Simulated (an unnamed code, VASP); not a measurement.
Rh in VASP and in the unnamed code

File INCAR:

```
  PREC = Accurate
  ENCUT = 520
  EDIFF = 1E-6
  ISMEAR = 0
  SIGMA = 0.15
  LREAL = False
  LASPH = True
  NELM = 60
  ALGO = Fast
  ISIF = 2
  LWAVE = False
  LCHARG = False
  GGA = PE
  NBANDS = 14
```

File KPOINTS:

```
regular mesh
0
Gamma
  22 22 22
```

The input POSCAR:

```
Rh
1.0
    0.0000000000      1.9015500000      1.9490887500
    1.9015500000      0.0000000000      1.9490887500
    1.9015500000      1.9015500000      0.0000000000
Rh
1
Direct
    0.0000000000      0.0000000000      0.0000000000
```

Input for the unnamed code:

```yaml
crystal:
  lattice:
    - [0.0, 1.90155, 1.94908875]
    - [1.90155, 0.0, 1.94908875]
    - [1.90155, 1.90155, 0.0]
  atoms:
    - { symbol: Rh, position: [0.0, 0.0, 0.0] }
basis:
  ecutwfc: 420
kpoints:
  mp_grid: { grid: [22, 22, 22] }
hamiltonian:
  xc: pbe
scf:
  occupations: { method: gaussian, width: 0.15 }
output:
  forces: true
  stress: true
  eigenvalues: true
```

Change from the starting cell: strain +0.000 along x and y, +0.025 along z, atoms carried along.

Alike in both runs: task single point; functional PBE; k mesh 22 × 22 × 22; occupations gaussian, width 0.15 eV; no spin polarisation.

|  | VASP | unnamed code |
| --- | --- | --- |
| version | VASP 6.6.1 | unnamed code |
| potentials or method | VASP PAW PBE potentials, release 64 (Rh_pv) | scalar-relativistic, plane waves, PAW |
| plane-wave cutoff (eV) | 520 | 420 |
| valence electrons in the cell | 15 | 17 |

|  | VASP | unnamed code | unnamed code less VASP |
| --- | --- | --- | --- |
| gap on the k mesh at the Fermi level (eV) | none | none | - |
| pressure (GPa) | -0.7 | -0.7 | 0.00 |
| traceless stress, the component that is largest in VASP (GPa) | -3.82 | -3.83 | -0.012 |

A gap of «none» marks a metal or a gap that the smearing closes. VASP's potentials hold 15 valence electrons a cell and the unnamed code's 17, so a difference there can come from the potentials and not from the codes.

Time and hardware:

|  | VASP | unnamed code |
| --- | --- | --- |
| wall time | not given | 5.2 s |
| run on | 1 core | 1 thread |
| processor | Intel Xeon 6975P-C (Granite Rapids) | Intel Xeon Platinum 8488C (Sapphire Rapids) |
| launch command | `mpirun -np 1 vasp_std > vasp.out` | `dft run input.yaml --threads 1 --pin off --max-ram 2560MiB --backend cpu --events-out ev --progress --plain --runs-dir out` |

Each time is that of a single run on a shared host, so it is rough. A time includes anything else that the run computed. The unnamed code was a development build. These times show the scale of the cost.
